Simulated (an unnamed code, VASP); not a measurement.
**One calculation of Sn, two programs**

```xyz
1
Lattice="-2.0292 2.0292 1.6608 2.0292 -2.0292 1.6608 2.0292 2.0292 -1.6608" Properties=species:S:1:pos:R:3 pbc="T T T"
Sn    0.0000    0.0000    0.0000
```

Alike in both runs: functional PBEsol; k mesh 8 × 8 × 8; occupations fermi-dirac, width 0.05 eV; no spin polarisation.

|  | VASP | unnamed code |
| --- | --- | --- |
| version | VASP 6.6.1 | unnamed code |
| potentials or method | VASP PAW PBE potentials, release 64 (Sn_d), cutoff 500 eV | all-electron LAPW, scalar-relativistic |
| task | single point | band structure |

```csv
,VASP,unnamed code,unnamed code less VASP
gap on the k mesh at the Fermi level (eV),none,none,-
pressure (GPa),-2.0,-2.0,+0.05
"traceless stress, the component that is largest in VASP (GPa)",-0.32,-0.32,0.000
```

VASP's potentials were made for PBE, not for PBEsol. A gap of «none» marks a metal or a gap that the smearing closes. The unnamed code ran all-electron here, and VASP with PAW potentials.

Noted on the unnamed code's run: the k mesh is thin for a metal, which can move the energy by tens of meV per atom.

How long it took:

- unnamed code: 4.1 s of wall time on 1 thread of an Intel Xeon Platinum 8488C (Sapphire Rapids), started by `dft run input.yaml --threads 1 --pin off --max-ram 3072MiB --backend cpu --events-out ev --progress --plain --runs-dir out`.

Each time is that of a single run on a shared host, so it is rough. A run may also have computed things that aren't shown. The unnamed code was a development build. These times show the scale of the cost.
